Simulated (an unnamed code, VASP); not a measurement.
One calculation of GdO, two programs

```
Gd O
1.0
     0.00000    2.70000    2.70000
     2.70000    0.00000    2.70000
     2.70000    2.70000    0.00000
Gd O
1 1
Direct
  0.98567 0.99979 0.00873
  0.21345 0.25303 0.25489
```

Alike in both runs: task single point; functional PBE; k mesh 6 × 6 × 6; collinear spin.

|  | VASP | unnamed code |
| --- | --- | --- |
| version | VASP 6.6.1 | unnamed code |
| potentials or method | VASP PAW PBE potentials, release 64 (Gd, O), cutoff 520 eV | plane waves, PAW |
| occupations | fermi-dirac, width 0.1 eV | fermi-dirac |
| valence electrons in the cell | 24 | 24 |

|  | VASP | unnamed code | unnamed code less VASP |
| --- | --- | --- | --- |
| pressure (GPa) | -0.1 | -0.2 | -0.07 |
| traceless stress, the component that is largest in VASP (GPa) | 0.76 | 0.70 | -0.055 |
| rms of the force components (eV/Å) | 0.120 | 0.115 | -0.0048 |
| net moment per atom (μB) | 3.76 | 3.75 | -0.012 |
| size of the moment on the site where the two differ most (μB) | 6.84 | 6.77 | -0.079 |

Site moments also hang on the region over which each program counts them. Atom by atom the forces differ by 0.005 eV/Å (rms over components). The unnamed code's warnings: given moment on shells, stress scf threshold loose.

Spin-orbit coupling is off throughout.
